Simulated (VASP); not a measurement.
# B17P15 (a cell with a defect): single point with LDA

The system is B17P15 (a cell with a defect).

```xyz
32
Lattice="-4.5481 4.5481 -4.5481 4.5481 4.5481 4.5481 4.5481 -4.5481 -4.5481" Properties=species:S:1:pos:R:3 pbc="T T T"
B    -0.0163   -0.0171    0.0018
B     4.5597   -2.2833   -2.2857
B     4.5598   -0.0027   -0.0051
B     4.5318    2.2579    2.2768
B     2.2711   -2.2832   -4.5744
B     2.1082   -0.1657   -2.1226
B     2.2711    2.2860   -0.0051
B     2.2633    4.5400    2.2678
B    -0.0093   -0.0027   -4.5744
B    -0.0094    2.2859   -2.2858
B    -0.0732    4.6160    0.0586
B     4.4750    2.2011   -2.3562
B    -2.2913    2.2579   -4.5463
B    -2.2823    4.5400   -2.2779
B     2.3417    2.2011   -4.4895
B     2.2658    4.5376   -2.2803
B     3.6412    1.3674   -3.6557
P     3.4017   -3.4086   -3.4164
P     3.4402   -1.1448   -1.1436
P     3.4018    1.1280    1.1202
P     3.4028    3.4004    3.4074
P     1.1291   -1.1447   -3.4548
P     1.1291    1.1664   -1.1436
P     1.1138    3.4350    1.1210
P     5.6621    1.1386   -1.1753
P    -1.1347    1.1278   -3.4164
P    -1.1355    3.4350   -1.1285
P     3.4126    3.3881   -1.1753
P    -3.4219    3.4004   -3.4174
P     1.1608    1.1387   -5.6766
P     1.1608    3.3881   -3.4271
P     1.1261    5.6770   -1.1407
```

```yaml
Program: VASP 6.6.1
Task: single point
Functional: LDA
Potentials_or_basis: VASP PAW LDA potentials, release 64 (B, P)
Cutoff: 420 eV
k_mesh: 1 × 1 × 1, shifted
Occupations: fermi-dirac, width 0.01 eV
Spin: no spin polarisation
Dipole_correction: no
Further_INCAR_settings: LREAL = Auto; ALGO = Normal; EDIFF = 1e-06; NBANDS = 85
```

```yaml
Pressure: -7.4 GPa
Largest_force: 0.056 eV/Å
Band_gap_on_the_k_mesh: 1.04 eV
```

Forces on the atoms (eV/Å):
```
B   -0.012 -0.010  0.012
B   -0.005  0.005  0.004
B   -0.005 -0.004 -0.006
B   -0.012 -0.012  0.010
B   -0.003  0.004  0.006
B   -0.024 -0.024  0.023
B   -0.004 -0.005 -0.005
B   -0.010 -0.001  0.001
B    0.005 -0.004  0.006
B    0.006 -0.005  0.004
B    0.036 -0.027 -0.034
B    0.034  0.035  0.025
B   -0.011 -0.012  0.012
B   -0.001 -0.001  0.010
B   -0.026  0.035 -0.034
B   -0.001 -0.011  0.001
B    0.023  0.023 -0.024
P    0.002  0.002 -0.001
P   -0.010  0.004 -0.003
P    0.003  0.001 -0.002
P    0.028  0.001 -0.001
P    0.004  0.004  0.011
P    0.004 -0.010 -0.004
P    0.008 -0.006  0.013
P    0.006 -0.012  0.005
P    0.002  0.002 -0.002
P   -0.013 -0.005 -0.007
P   -0.013  0.008  0.004
P    0.000  0.002 -0.028
P   -0.005 -0.014 -0.006
P   -0.005  0.007  0.012
P    0.001  0.028 -0.002
```

Levels at points of the mesh, in eV from the valence-band top:
```tsv
k point	band 60	band 61	band 62	band 63	band 64	band 65	band 66	band 67
(0.25, 0.25, 0.25)	-0.40	-0.40	0.00	0.00	1.04	2.69	3.05	3.05
```

Wall time 82 s on 1 thread of Intel(R) Xeon(R) Processor (Emerald Rapids) (shared host), peak memory 0.29 GiB.

Caveat: the k points lie up to 0.98 Å⁻¹ apart, too coarse for converged energies, forces and pressures.
